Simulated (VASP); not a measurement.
# Mo (Im-3m) in VASP: single point with PBE

Aim: the single point of Mo with PBE.

Program: VASP 6.6.1. These are calculated values, not measurements. Logs are shortened: lines on timing, memory, paths and dates and some standing lists are left out, and cuts for length are marked.

### 1 The cell of the first run

Symmetry: Im-3m, No. 229, cubic system. Conventional cell: a = 3.160 Å, b = 3.160 Å, c = 3.160 Å, α = 90.00°, β = 90.00°, γ = 90.00°. Mo (site symmetry m-3m) has 14 Mo at 2.74 to 3.16 Å within 3.6 Å.

### 2 Single point, PBE

Input file INCAR:

```
SYSTEM = Mo
PREC     = Accurate       ! precision mode
ENCUT    = 500            ! plane-wave cutoff, eV
EDIFF    = 1E-6           ! SCF threshold, eV
ISMEAR   = 0              ! smearing method
SIGMA    = 0.1            ! smearing width, eV
LREAL    = .FALSE.        ! projectors in reciprocal space
LASPH    = .TRUE.         ! aspherical terms in the spheres
NELM     = 120            ! most SCF steps
ALGO     = Normal         ! electronic algorithm
ISIF     = 2              ! what is computed and relaxed
LWAVE    = .FALSE.        ! write WAVECAR
LCHARG   = .FALSE.        ! write CHGCAR
GGA      = PE             ! functional
NBANDS   = 13             ! bands
GGA_COMPAT= .FALSE.
```

Input file KPOINTS:

```
Automatic mesh
0
G
  18 18 18
  0 0 0
```

Input file POSCAR:

```
Mo
1.0
   -1.5802308512      1.5802308512      1.5802308512
    1.5802308512     -1.5802308512      1.5802308512
    1.5802308512      1.5802308512     -1.5802308512
Mo
1
Direct
    0.0000000000      0.0000000000      0.0000000000
```

Potentials or basis: VASP PAW PBE potentials, release 64 (Mo_sv).

Run with:

```console
> cat potpaw_PBE.64/Mo_sv/POTCAR > POTCAR
> mpirun -np 1 vasp_std > vasp.out
```

OUTCAR:

```text
SYSTEM = Mo
   PREC = Accurate
   ENCUT = 500
   EDIFF = 1E-6
   ISMEAR = 0
   LREAL = .FALSE.
   LASPH = .TRUE.
   NELM = 120
   ISIF = 2
   GGA = PE

 ion  position               nearest neighbor table
   1  0.000  0.000  0.000-

  LATTYP: Found a body centered cubic cell.
 ALAT       =     3.1604617024

  Lattice vectors:

 A1 = (  -1.5802308512,   1.5802308512,   1.5802308512)
 A2 = (   1.5802308512,  -1.5802308512,   1.5802308512)
 A3 = (   1.5802308512,   1.5802308512,  -1.5802308512)

Analysis of symmetry for initial positions (statically):
=====================================================================
 Subroutine PRICEL returns:
 Original cell was already a primitive cell.

 Routine SETGRP: Setting up the symmetry group for a
 body centered cubic supercell.

 Subroutine GETGRP returns: Found 48 space group operations
 (whereof 48 operations were pure point group operations)
 out of a pool of 48 trial point group operations.

The static configuration has the point symmetry O_h .

Analysis of symmetry for dynamics (positions and initial velocities):
=====================================================================
 Subroutine PRICEL returns:
 Original cell was already a primitive cell.

 Routine SETGRP: Setting up the symmetry group for a
 body centered cubic supercell.

 Subroutine GETGRP returns: Found 48 space group operations
 (whereof 48 operations were pure point group operations)
 out of a pool of 48 trial point group operations.

The dynamic configuration has the point symmetry O_h .

 Subroutine INISYM returns: Found 48 space group operations
 (whereof 48 operations are pure point group operations),
 and found     1 'primitive' translations

----------------------------------------------------------------------------------------

                                     Primitive cell

  volume of cell :      15.7842

  direct lattice vectors                    reciprocal lattice vectors
    -1.580230851  1.580230851  1.580230851     0.000000000  0.316409466  0.316409466
     1.580230851 -1.580230851  1.580230851     0.316409466  0.000000000  0.316409466
     1.580230851  1.580230851 -1.580230851     0.316409466  0.316409466  0.000000000

  length of vectors
     2.737040122  2.737040122  2.737040122     0.447470558  0.447470558  0.447470558

  position of ions in fractional coordinates (direct lattice)
     0.000000000  0.000000000  0.000000000

  ion indices of the primitive-cell ions
   primitive index   ion index
[... 75 lines left out ...]
   EDIFFG = 0.1E-04   stopping-criterion for IOM
   NSW    =      0    number of steps for IOM
   IBRION =     -1    ionic relax: 0-MD 1-quasi-New 2-CG
   NFREE  =      0    steps in history (QN), initial steepest desc. (CG)
   ISIF   =      2    stress and relaxation
   ISYM   =      2    0-nonsym 1-usesym 2-fastsym
   POTIM  = 0.5000    time-step for ionic-motion
   TEBEG  =    0.0;   TEEND  =   0.0 temperature during run
   PSTRESS=    0.0 pullay stress
   NELECT =      14.0000    total number of electrons
   NUPDOWN=      -1.0000    fix difference up-down
   EMIN   =  10.00;   EMAX   =-10.00  energy-range for DOS
   EFERMI =   0.00;   METHOD = LEGACY
   ISMEAR =     0;   SIGMA  =   0.10  broadening in eV -4-tet -1-fermi 0-gaus
   EFERMI_NEDOS =   21; number of points for ismear=-14 and -15
   IALGO  =     38    algorithm
   IMIX   =      4    mixing-type and parameters
     AMIX     =   0.40;   BMIX     =  1.00
     AMIX_MAG =   1.60;   BMIX_MAG =  1.00
  volume/ion in A,a.u.               =      15.78       106.52
  Fermi-wavevector in a.u.,A,eV,Ry     =   1.572933  2.972413 33.662435  2.474119
  Thomas-Fermi vector in A             =   2.674293
   LORBIT       =      0    0 simple, 1 ext, 2 COOP (PROOUT), +10 PAW based schemes
   GGA     = PE    functional components
   LHFCALC =     F    Hartree Fock is set to
   AEXX    =    0.0000 exact exchange contribution
   IVDW    =     0    specifies the selected vdW correction
   LEPSILON=     F    determine dielectric tensor
   LRPA    =     F    only Hartree local field effects (RPA)
 non-spin polarized calculation
 Gauss-broadening in eV      SIGMA  =   0.10
  energy-cutoff  :      500.00
  volume of cell :       15.78
 maximum number of plane-waves:       418
   NGX =  9   NGY =  9   NGZ =  9

 number of electron      14.0000004 magnetization

 Free energy of the ion-electron system (eV)
  ---------------------------------------------------
  ext. energy  EPLUGINS =         0.00000000
  ---------------------------------------------------
  free energy    TOTEN  =       -10.93494570 eV

  energy without entropy =      -10.93229334  energy(sigma->0) =      -10.93361952

 E-fermi :  12.4553     XC(G=0): -13.3358

 val. band max:       12.4357460814   @ k =   0.3889   0.1111   0.0000
 cond. band min:      12.4590935730   @ k =  -0.3889   0.4444   0.2778
 fundamental gap:      0.0233474916
 Fermi energy:        12.4553378049

 k-point     1 :       0.0000    0.0000    0.0000
  band No.  band energies     occupation
      1     -48.8420      2.00000
      2     -22.1303      2.00000
      3     -22.1303      2.00000
      4     -22.1303      2.00000
      5       5.2342      2.00000
      6      11.0924      2.00000
      7      11.0924      2.00000
      8      11.0924      2.00000
      9      14.0823      0.00000
     10      14.0823      0.00000
     11      27.2550      0.00000
     12      27.2550      0.00000
     13      27.2550      0.00000
[... 354 lines left out ...]
  band No.  band energies     occupation
      1     -48.5875      2.00000
      2     -23.4037      2.00000
      3     -22.6014      2.00000
      4     -22.2001      2.00000
      5       7.5799      2.00000
      6       9.2367      2.00000
      7      12.4357      1.21827
      8      13.9824      0.00000
      9      15.1009      0.00000
     10      17.7568      0.00000
     11      24.0213      0.00000
     12      25.1822      0.00000
     13      29.3151      0.00000

 [... further k-points ...]
[... 5 lines left out ...]
  --------------------------------------------------------------------------------------
  -------------------------------------------------------------------------------------
  Total        0.0520570      0.0520570      0.0520570      0.0000000     -0.0000000      0.0000000
  in kB        5.2840693      5.2840693      5.2840693      0.0000000     -0.0000000      0.0000000
  external PRESSURE =       5.2840693 kB  Pullay stress =       0.0000000 kB

 VOLUME and BASIS-vectors are now :
 -----------------------------------------------------------------------------
  energy-cutoff  :      500.00
  volume of cell :       15.78
      direct lattice vectors                 reciprocal lattice vectors
    -1.580230851  1.580230851  1.580230851     0.000000000  0.316409466  0.316409466
     1.580230851 -1.580230851  1.580230851     0.316409466  0.000000000  0.316409466
     1.580230851  1.580230851 -1.580230851     0.316409466  0.316409466  0.000000000

 POSITION                                       TOTAL-FORCE (eV/Angst)
 -----------------------------------------------------------------------------------
      0.00000      0.00000      0.00000         0.000000      0.000000     -0.000000
 -----------------------------------------------------------------------------------
    total drift:                                0.000000     -0.000000      0.000000

  FREE ENERGIE OF THE ION-ELECTRON SYSTEM (eV)
  ---------------------------------------------------
  free  energy   TOTEN  =       -10.9349456976 eV

  energy  without entropy=      -10.9322933370  energy(sigma->0) =      -10.93361952
```

Wall time 19 s (1 thread of Intel Xeon 8481C, shared host); peak memory 0.15 GiB.

Results:

- Free energy: -10.9349 eV
- Pressure: 0.5 GPa
- Band gap on the k mesh: zero (bands 7 and 8 overlap by 5.27 eV)

The gap in the log of VASP goes by the Fermi energy; the results here count the filled bands.